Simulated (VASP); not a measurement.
Write the native input for VASP 6.6.1 that does the following.

```yaml
Task: single point
Functional: PBE
Potentials_or_basis: VASP PAW PBE potentials, release 64 (Ba_sv, Ag_sv_GW, F)
Cutoff: 700 eV
k_mesh: 4 × 4 × 4
Occupations: gaussian, width 0.2 eV
Spin: no spin polarisation
Dipole_correction: no
Further_INCAR_settings: ALGO = Normal; EDIFF = 1e-06; NBANDS = 55
```

The structure of BaAg2F6 lies in POSCAR:

```
BaAg2F6
1.0
    6.0864713000      0.0000000000      0.0000000000
    3.0157749000      5.3454666000      0.0000000000
    3.0373115000      1.6781775000      5.0977786000
Ba Ag F
1 2 6
Direct
    0.4914850000      0.4796360000      0.5202460000
    0.2484690000      0.2513220000      0.2498750000
    0.7522360000      0.7496600000      0.7485620000
    0.5420080000      0.0610680000      0.4290690000
    0.9266330000      0.4637100000      0.1013960000
    0.4694190000      0.5573190000      0.9261100000
    0.4900610000      0.0447050000      0.9516000000
    0.0600720000      0.9164440000      0.5464290000
    0.0196190000      0.4761360000      0.5267120000
```

One way to write it, as run:

INCAR

```
PREC = Accurate ; ENCUT = 700
EDIFF = 1E-6 ; ISMEAR = 0
SIGMA = 0.2 ; LREAL = False
LASPH = True ; NELM = 120
ALGO = Normal ; ISIF = 2
LWAVE = False ; LCHARG = True
GGA = PE ; LELF = True
LVHAR = True ; NBANDS = 55
GGA_COMPAT = False
```

KPOINTS

```
Automatic mesh
0
Gamma
  4 4 4
```

Potentials or basis: VASP PAW PBE potentials, release 64 (Ba_sv, Ag_sv_GW, F).

The run is started by

```sh
$ cat potpaw_PBE.64/Ba_sv/POTCAR potpaw_PBE.64/Ag_sv_GW/POTCAR potpaw_PBE.64/F/POTCAR > POTCAR
$ mpirun -np 1 vasp_std > vasp.out
```

It gave:

The pressure is 0.1 GPa. The largest force is 0.092 eV/Å. The band gap on the k mesh is zero (bands 45 and 46 overlap by 0.65 eV).

Caveat: spin-orbit coupling is left out, which moves the levels of the heavy elements.

Wall time 11 min on 1 thread of Intel(R) Xeon(R) Platinum 8488C (Sapphire Rapids), on a shared host, peak memory 0.73 GiB.
